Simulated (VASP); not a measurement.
The system is TbBOs.

```
CELL_PARAMETERS angstrom
3.03609 0.00000 0.00000
0.00000 3.03609 0.00000
0.00000 0.00000 5.12701
ATOMIC_POSITIONS crystal
Tb 0.50000 0.50000 0.00000
B 0.50000 0.50000 0.50000
Os 0.00000 0.00000 0.50000
```

The cell was generated, and may not be a known phase.

```yaml
Program: VASP 6.6.1
Task: relaxation of cell and atoms
Functional: PBE
Potentials_or_basis: VASP PAW PBE potentials, release 64 (Tb_3, B, Os), 4f in core
Cutoff: 600 eV
k_mesh: 6 × 6 × 4
Occupations: gaussian, width 0.1 eV
Spin: no spin polarisation
```

At the start: pressure 1.2 GPa; volume 15.75 Å³/atom.

Question: Where does the relaxation end?

Answer: Over 6 steps the energy falls by 3.2 meV/atom and the volume is 15.94 Å³/atom (+1.2 %); space group P4/mmm (No. 123, to 0.1 Å) before and after.

The path:
```csv
step,energy change (eV),largest force (eV/Å),pressure (GPa),volume (Å³)
1,0.0000,0.0000,1.24,47.26
2,-0.0087,0.0000,-0.81,48.09
3,-0.0095,0.0000,-0.35,47.89
4,-0.0095,0.0000,-0.40,47.91
5,-0.0093,0.0000,0.51,47.68
6,-0.0097,0.0000,-0.02,47.81
```

Final structure:
```yaml
crystal:
  lattice:
    - [3.02986, 0.00000, 0.00000]
    - [0.00000, 3.02986, 0.00000]
    - [0.00000, 0.00000, 5.20829]
  atoms:
    - { symbol: Tb, position: [0.50000, 0.50000, 0.00000] }
    - { symbol: B, position: [0.50000, 0.50000, 0.50000] }
    - { symbol: Os, position: [0.00000, 0.00000, 0.50000] }
```

Cost: the PBE cell relaxation behind this (3 atoms in its input) needed 44 s (wall time) on one MPI rank of Intel Xeon 6975P-C (Granite Rapids). Command: `mpirun -np 1 vasp_std > vasp.out`. The host was shared with other jobs, which can slow a run.
